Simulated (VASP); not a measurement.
Input of a VASP 6.6.1 run:

File INCAR:

```
SYSTEM = FePt
PREC = Accurate
ENCUT = 690
EDIFF = 1E-6
ISMEAR = -1
SIGMA = 0.05
LREAL = .FALSE.
LASPH = .TRUE.
NELM = 200
ALGO = Normal
ISIF = 2
LWAVE = .FALSE.
LCHARG = .FALSE.
MAGMOM = 0 0 0 2.121 2.121 0
LORBIT = 11
LSORBIT = .TRUE.
GGA_COMPAT = .FALSE.
LORBMOM = .TRUE.
LMAXMIX = 4
NBANDS = 46
```

KPOINTS

```
Automatic mesh
0
G
  7 7 5
  0 0 0
```

The input POSCAR:

```
FePt
1.0
    2.7235000000      0.0000000000      0.0000000000
    0.0000000000      2.7235000000      0.0000000000
    0.0000000000      0.0000000000      3.7200000000
Pt Fe
1 1
Direct
    0.5000000000      0.5000000000      0.5000000000
    0.0000000000      0.0000000000      0.0000000000
```

Potentials or basis: VASP PAW LDA potentials, release 64 (Pt_sv_GW, Fe_sv).

The run is started by

```sh
$ cat potpaw_LDA.64/Pt_sv_GW/POTCAR potpaw_LDA.64/Fe_sv/POTCAR > POTCAR
$ mpirun -np 1 vasp_ncl > vasp.out
```

Task: Predict the pressure.

Result: -13.2 GPa.

Task: Estimate the net moment.

Result: 3.10 μB per cell.

Moments on the atoms (μB; x, y, z):
```
Pt  0.22 0.22 0.00
Fe  1.89 1.89 0.00
```

Caveat: the cell stands under tension.

Timing: the LDA single point with spin-orbit coupling behind this (2 atoms in its input) needed 4.5 min (wall time) on one MPI rank of Intel Xeon Platinum 8259CL (Skylake/Cascade Lake). The host was shared, so the time is rough.
